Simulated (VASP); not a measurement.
# TaN (Cm) in VASP: single point with LDA

Aim: the single point of TaN with LDA.

Program: VASP 6.6.1. These are calculated values, not measurements. Logs are shortened: lines on timing, memory, paths and dates and some standing lists are left out, and cuts for length are marked.

## Step 1: The cell of the first run

It takes space group Cm (No. 8, monoclinic). Conventional cell: a = 4.348 Å, b = 4.348 Å, c = 3.074 Å, α = 90.00°, β = 135.00°, γ = 90.00°. Within 2.6 Å of Ta (site symmetry m) lie 6 N at 1.98 to 2.37 Å. Within 2.6 Å of N (site symmetry m) lie 6 Ta at 1.98 to 2.37 Å.

## Step 2: Single point, LDA (atoms displaced along several vibrational modes)

INCAR

```
PREC = Accurate
ENCUT = 700
EDIFF = 1E-6
ISMEAR = 0
SIGMA = 0.15
LREAL = F
LASPH = T
NELM = 120
ALGO = Normal
ISIF = 2
LWAVE = F
LCHARG = F
GGA = CA
NBANDS = 16
GGA_COMPAT = F
```

KPOINTS

```
regular mesh
0
Gamma
  18 18 18
```

POSCAR

```
TaN
1.0
    0.0000000000      2.1738356505      2.1738356505
    2.1738356505      0.0000000000      2.1738356505
    2.1738356505      2.1738356505      0.0000000000
Ta N
1 1
Direct
    0.4978278253      0.5043443495      0.5021721747
    0.0280609990     -0.0561219980     -0.0280609990
```

Potentials or basis: VASP PAW LDA potentials, release 64 (Ta_sv_GW, N).

The run is started by

```bash
> cat potpaw_LDA.64/Ta_sv_GW/POTCAR potpaw_LDA.64/N/POTCAR > POTCAR
> mpirun -np 1 vasp_std > vasp.out
```

OUTCAR:

```text
PREC = Accurate
   ENCUT = 700
   EDIFF = 1E-6
   ISMEAR = 0
   LREAL = F
   LASPH = T
   NELM = 120
   ISIF = 2
   GGA = CA

 ion  position               nearest neighbor table
   1  0.498  0.504  0.502-   2 1.98   2 2.12   2 2.18   2 2.18   2 2.25   2 2.37
   2  0.028  0.944  0.972-   1 1.98   1 2.12   1 2.18   1 2.18   1 2.25   1 2.37

  LATTYP: Found a face centered cubic cell.
 ALAT       =     4.3476713010

  Lattice vectors:

 A1 = (   0.0000000000,   2.1738356505,   2.1738356505)
 A2 = (   2.1738356505,   0.0000000000,   2.1738356505)
 A3 = (   2.1738356505,   2.1738356505,   0.0000000000)

Analysis of symmetry for initial positions (statically):
=====================================================================
 Subroutine PRICEL returns:
 Original cell was already a primitive cell.

 Routine SETGRP: Setting up the symmetry group for a
 face centered cubic supercell.

 Subroutine GETGRP returns: Found  2 space group operations
 (whereof  2 operations were pure point group operations)
 out of a pool of 48 trial point group operations.

The static configuration has the point symmetry C_1h.

Analysis of symmetry for dynamics (positions and initial velocities):
=====================================================================
 Subroutine PRICEL returns:
 Original cell was already a primitive cell.

 Routine SETGRP: Setting up the symmetry group for a
 face centered cubic supercell.

 Subroutine GETGRP returns: Found  2 space group operations
 (whereof  2 operations were pure point group operations)
 out of a pool of 48 trial point group operations.

The dynamic configuration has the point symmetry C_1h.

 Subroutine INISYM returns: Found  2 space group operations
 (whereof  2 operations are pure point group operations),
 and found     1 'primitive' translations

----------------------------------------------------------------------------------------

                                     Primitive cell

  volume of cell :      20.5452

  direct lattice vectors                    reciprocal lattice vectors
     0.000000000  2.173835651  2.173835651    -0.230008188  0.230008188  0.230008188
     2.173835651  0.000000000  2.173835651     0.230008188 -0.230008188  0.230008188
     2.173835651  2.173835651  0.000000000     0.230008188  0.230008188 -0.230008188

  length of vectors
     3.074267859  3.074267859  3.074267859     0.398385869  0.398385869  0.398385869

  position of ions in fractional coordinates (direct lattice)
     0.497827825  0.504344350  0.502172175
     0.028060999  0.943878002  0.971939001

  ion indices of the primitive-cell ions
   primitive index   ion index
                 1           1
                 2           2

----------------------------------------------------------------------------------------

 KPOINTS: regular mesh

Automatic generation of k-mesh.
 Grid dimensions read from file:
 generate k-points for:   18   18   18

 Generating k-lattice:

  Cartesian coordinates                     Fractional coordinates (reciprocal lattice)
    -0.012778233  0.012778233  0.012778233     0.055555556  0.000000000  0.000000000
     0.012778233 -0.012778233  0.012778233     0.000000000  0.055555556  0.000000000
     0.012778233  0.012778233 -0.012778233     0.000000000  0.000000000  0.055555556

  Length of vectors
     0.022132548  0.022132548  0.022132548

  Shift w.r.t. Gamma in fractional coordinates (k-lattice)
     0.000000000  0.000000000  0.000000000

 Subroutine IBZKPT returns following result:
 ===========================================

 Found   1550 irreducible k-points:

 Following reciprocal coordinates:
            Coordinates               Weight
  0.000000  0.000000  0.000000      1.000000
  0.055556  0.000000  0.000000      4.000000
  0.000000  0.055556  0.000000      4.000000
  0.111111  0.000000  0.000000      4.000000
  0.000000  0.111111  0.000000      4.000000
  0.166667  0.000000  0.000000      4.000000
[... 16 lines left out ...]
  0.111111  0.055556  0.000000      4.000000
  0.000000  0.111111  0.055556      4.000000
 [... further k-points ...]
   k-points           NKPTS =   1550   k-points in BZ     NKDIM =   1550   number of bands    NBANDS=     16
   number of dos      NEDOS =    301   number of ions     NIONS =      2
   total plane-waves  NPLWV =  21952
   dimension x,y,z NGX =    28 NGY =   28 NGZ =   28
   dimension x,y,z NGXF=    56 NGYF=   56 NGZF=   56
   ions per type =               1   1
   NGX,Y,Z   is equivalent  to a cutoff of  15.14, 15.14, 15.14 a.u.
   NGXF,Y,Z  is equivalent  to a cutoff of  30.28, 30.28, 30.28 a.u.
 SYSTEM =  unknown system
   PREC   = accura    normal or accurate (medium, high low for compatibility)
   ISTART =      0    job   : 0-new  1-cont  2-samecut
   ICHARG =      2    charge: 1-file 2-atom 10-const
   ISPIN  =      1    spin polarized calculation?
   LNONCOLLINEAR =      F non collinear calculations
   LSORBIT =      F    spin-orbit coupling
   LASPH  =      T    aspherical Exc in radial PAW
   ENCUT  =  700.0 eV  51.45 Ry    7.17 a.u.   6.63  6.63  6.63*2*pi/ulx,y,z
   NELM   =    120;   NELMIN=  2; NELMDL= -5     # of ELM steps
   EDIFF  = 0.1E-05   stopping-criterion for ELM
   LREAL  =      F    real-space projection
   EDIFFG = 0.1E-04   stopping-criterion for IOM
   NSW    =      0    number of steps for IOM
   IBRION =     -1    ionic relax: 0-MD 1-quasi-New 2-CG
   NFREE  =      0    steps in history (QN), initial steepest desc. (CG)
   ISIF   =      2    stress and relaxation
   ISYM   =      2    0-nonsym 1-usesym 2-fastsym
   POTIM  = 0.5000    time-step for ionic-motion
   TEBEG  =    0.0;   TEEND  =   0.0 temperature during run
   PSTRESS=    0.0 pullay stress
   NELECT =      18.0000    total number of electrons
   NUPDOWN=      -1.0000    fix difference up-down
   EMIN   =  10.00;   EMAX   =-10.00  energy-range for DOS
   EFERMI =   0.00;   METHOD = LEGACY
   ISMEAR =     0;   SIGMA  =   0.15  broadening in eV -4-tet -1-fermi 0-gaus
   EFERMI_NEDOS =   21; number of points for ismear=-14 and -15
   IALGO  =     38    algorithm
   IMIX   =      4    mixing-type and parameters
     AMIX     =   0.40;   BMIX     =  1.00
     AMIX_MAG =   1.60;   BMIX_MAG =  1.00
  volume/ion in A,a.u.               =      10.27        69.32
  Fermi-wavevector in a.u.,A,eV,Ry     =   1.566495  2.960246 33.387418  2.453906
  Thomas-Fermi vector in A             =   2.668814
   LORBIT       =      0    0 simple, 1 ext, 2 COOP (PROOUT), +10 PAW based schemes
   GGA     = CA    functional components
   LHFCALC =     F    Hartree Fock is set to
   AEXX    =    0.0000 exact exchange contribution
   IVDW    =     0    specifies the selected vdW correction
   LEPSILON=     F    determine dielectric tensor
   LRPA    =     F    only Hartree local field effects (RPA)
 non-spin polarized calculation
 Gauss-broadening in eV      SIGMA  =   0.15
  energy-cutoff  :      700.00
  volume of cell :       20.55
 maximum number of plane-waves:       889
   NGX = 13   NGY = 13   NGZ = 13

 number of electron      18.0000000 magnetization

 Free energy of the ion-electron system (eV)
  ---------------------------------------------------
  ext. energy  EPLUGINS =         0.00000000
  ---------------------------------------------------
  free energy    TOTEN  =       -26.45586526 eV

  energy without entropy =      -26.44703736  energy(sigma->0) =      -26.45145131

 E-fermi :  13.9147     XC(G=0): -14.2434

 val. band max:       13.9144091355   @ k =   0.3333  -0.0556  -0.0556
 cond. band min:      13.9166885591   @ k =  -0.2778   0.3333   0.1111
 fundamental gap:      0.0022794236
 Fermi energy:        13.9147072597

 k-point     1 :       0.0000    0.0000    0.0000
  band No.  band energies     occupation
      1     -54.9669      2.00000
      2     -21.4454      2.00000
      3     -21.3865      2.00000
      4     -21.3828      2.00000
      5      -4.8413      2.00000
      6       9.1697      2.00000
[... 8 lines left out ...]
     15      23.1548      0.00000
     16      37.9232      0.00000

 k-point     2 :       0.0556    0.0000    0.0000
  band No.  band energies     occupation
      1     -54.9649      2.00000
      2     -21.4651      2.00000
      3     -21.4016      2.00000
      4     -21.3875      2.00000
      5      -4.7596      2.00000
      6       8.6971      2.00000
[... 8 lines left out ...]
     15      23.3957      0.00000
     16      37.0832      0.00000

 k-point     3 :       0.0000    0.0556    0.0000
  band No.  band energies     occupation
      1     -54.9649      2.00000
      2     -21.4613      2.00000
      3     -21.4051      2.00000
      4     -21.3872      2.00000
      5      -4.7608      2.00000
      6       8.7591      2.00000
[... 8 lines left out ...]
     15      23.3991      0.00000
     16      36.9635      0.00000

 k-point     4 :       0.1111    0.0000    0.0000
  band No.  band energies     occupation
      1     -54.9589      2.00000
      2     -21.5466      2.00000
      3     -21.4234      2.00000
      4     -21.3965      2.00000
      5      -4.5219      2.00000
      6       7.9718      2.00000
[... 8 lines left out ...]
     15      24.0792      0.00000
     16      35.2746      0.00000
[... 324 lines left out ...]
 k-point    22 :       0.0556    0.0000    0.0556
  band No.  band energies     occupation
      1     -54.9642      2.00000
      2     -21.4579      2.00000
      3     -21.4128      2.00000
      4     -21.3958      2.00000
      5      -4.7360      2.00000
      6       8.5325      2.00000
[... 8 lines left out ...]
     15      23.4766      0.00000
     16      36.8242      0.00000

 k-point    23 :       0.1111    0.0556    0.0000
  band No.  band energies     occupation
      1     -54.9595      2.00000
      2     -21.5151      2.00000
      3     -21.4385      2.00000
      4     -21.4008      2.00000
      5      -4.5542      2.00000
      6       7.9801      2.00000
[... 8 lines left out ...]
     15      24.0077      0.00000
     16      35.4958      0.00000

 k-point    24 :       0.0000    0.1111    0.0556
  band No.  band energies     occupation
      1     -54.9595      2.00000
      2     -21.5328      2.00000
      3     -21.4149      2.00000
      4     -21.4064      2.00000
      5      -4.5505      2.00000
      6       8.1278      2.00000
[... 8 lines left out ...]
     15      24.0192      0.00000
     16      35.3681      0.00000

 [... further k-points ...]
[... 5 lines left out ...]
  --------------------------------------------------------------------------------------
  -------------------------------------------------------------------------------------
  Total        2.9947385      0.1666464      0.4937767      0.0000000      0.0000000     -0.2442902
  in kB      233.5389758     12.9956034     38.5062380      0.0000000      0.0000000    -19.0505056
  external PRESSURE =      95.0136057 kB  Pullay stress =       0.0000000 kB

 VOLUME and BASIS-vectors are now :
 -----------------------------------------------------------------------------
  energy-cutoff  :      700.00
  volume of cell :       20.55
      direct lattice vectors                 reciprocal lattice vectors
     0.000000000  2.173835651  2.173835651    -0.230008188  0.230008188  0.230008188
     2.173835651  0.000000000  2.173835651     0.230008188 -0.230008188  0.230008188
     2.173835651  2.173835651  0.000000000     0.230008188  0.230008188 -0.230008188

 POSITION                                       TOTAL-FORCE (eV/Angst)
 -----------------------------------------------------------------------------------
      2.18800      2.17384      2.17856        -2.288491      0.000000     -0.654474
      4.16467      2.17384      2.11284         2.288491      0.000000      0.654474
 -----------------------------------------------------------------------------------
    total drift:                               -0.000052      0.000000     -0.000055

  FREE ENERGIE OF THE ION-ELECTRON SYSTEM (eV)
  ---------------------------------------------------
  free  energy   TOTEN  =       -26.4558652553 eV

  energy  without entropy=      -26.4470373565  energy(sigma->0) =      -26.45145131
```

Run time: 9.4 min. Hardware: 1 thread of Intel Xeon Platinum 8488C (Sapphire Rapids), shared host; peak memory 0.9 GiB.

What came out:

| Property | Result |
| --- | --- |
| Free energy | -26.4559 eV |
| Pressure | 9.5 GPa |
| Largest force | 2.380 eV/Å |
| Band gap on the k mesh | zero (bands 9 and 10 overlap by 3.37 eV) |

Forces on the atoms (eV/Å):
```
Ta  -2.288  0.000 -0.654
N    2.288  0.000  0.654
```

Stress tensor (GPa, compression positive):
```
23.35  0.00 -1.91
 0.00  1.30  0.00
-1.91  0.00  3.85
```

Caveat: the cell differs from its parent crystal (atoms displaced along several vibrational modes); the stress differs along the axes, from 1 to 23 GPa; spin-orbit coupling is left out, which moves the levels of the heavy elements; forces of over 1 eV/Å act on the atoms, so gaps and moduli don't describe the material at rest.
